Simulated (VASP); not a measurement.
## Ir: single point with LDA

Ir:

```xyz
2
Lattice="2.7047 0.0000 0.0000 -1.3523 2.3423 0.0000 0.0000 0.0000 4.3881" Properties=species:S:1:pos:R:3 pbc="T T T"
Ir    1.3523    0.7808    3.2911
Ir    0.0000    1.5616    1.0970
```

This isn't the form of Ir at room conditions, which is fcc.

```
Program                : VASP 6.6.1
Task                   : single point
Functional             : LDA
Potentials or basis    : VASP PAW LDA potentials, release 64 (Ir)
Cutoff                 : 500 eV
k mesh                 : 9 × 9 × 5
Occupations            : fermi-dirac, width 0.05 eV
Spin                   : no spin polarisation
Dipole correction      : no
Further INCAR settings : ALGO = Normal; EDIFF = 1e-06; NBANDS = 16
```

The pressure is 2.5 GPa and the band gap on the k mesh is zero (bands 9 and 10 overlap by 3.19 eV).

Levels at points of the mesh, in eV from the Fermi level:
```
           k point  band 6  band 7  band 8  band 9  band 10  band 11  band 12  band 13
(0.00, 0.00, 0.00)   -3.23   -3.23   -2.41   -2.41    -0.77     0.34     0.34     7.31
```

It took 16 s on 1 thread of AMD EPYC (Zen 3), on a shared host, peak memory 0.1 GiB.

Caveat: spin-orbit coupling is left out, which moves the levels of the heavy elements.
